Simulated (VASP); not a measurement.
A run of VASP 6.6.1 is set up as follows.

File INCAR:

```
PREC = Accurate ; ENCUT = 400
EDIFF = 1E-6 ; ISMEAR = 0
SIGMA = 0.04 ; LREAL = F
LASPH = T ; NELM = 120
ALGO = Normal ; ISIF = 2
LWAVE = F ; LCHARG = F
LDIPOL = T ; IDIPOL = 3
DIPOL = 0.5 0.5 0.419 ; GGA = PS
NBANDS = 20 ; GGA_COMPAT = F
NELMDL = -8
```

Contents of KPOINTS:

```
Automatic mesh
0
Gamma
  12 12 1
```

The input POSCAR:

```
Te2W
1.0
    3.4286978099      0.0000000000      0.0000000000
   -1.7143489050      2.9693394053      0.0000000000
    0.0000000000      0.0000000000     22.2400000000
Te W
2 1
Direct
    0.6666666667      0.3333333333      0.3365669412
    0.6666666667      0.3333333333      0.5020217410
    0.3333333333      0.6666666667      0.4192377451
```

Potentials or basis: VASP PAW PBE potentials, release 64 (Te, W_sv).

Launch:

```console
$ cat potpaw_PBE.64/Te/POTCAR potpaw_PBE.64/W_sv/POTCAR > POTCAR
$ mpirun -np 1 vasp_std > vasp.out
```

(1) What does it give for the largest force?

(2) What does it give for the band gap on the k mesh?

Answers

(1) 0.035 eV/Å.

(2) 1.28 eV, indirect (least direct gap 1.45 eV).

Caveat: the PAW data sets were made with another functional, which shifts forces and pressure a little; spin-orbit coupling is left out, which moves the levels of the heavy elements.

The PBEsol single point behind this (3 atoms in its input) took 77 s of wall time on one MPI rank of Intel Xeon Platinum 8375C (Ice Lake). The host was shared, so the time is rough.
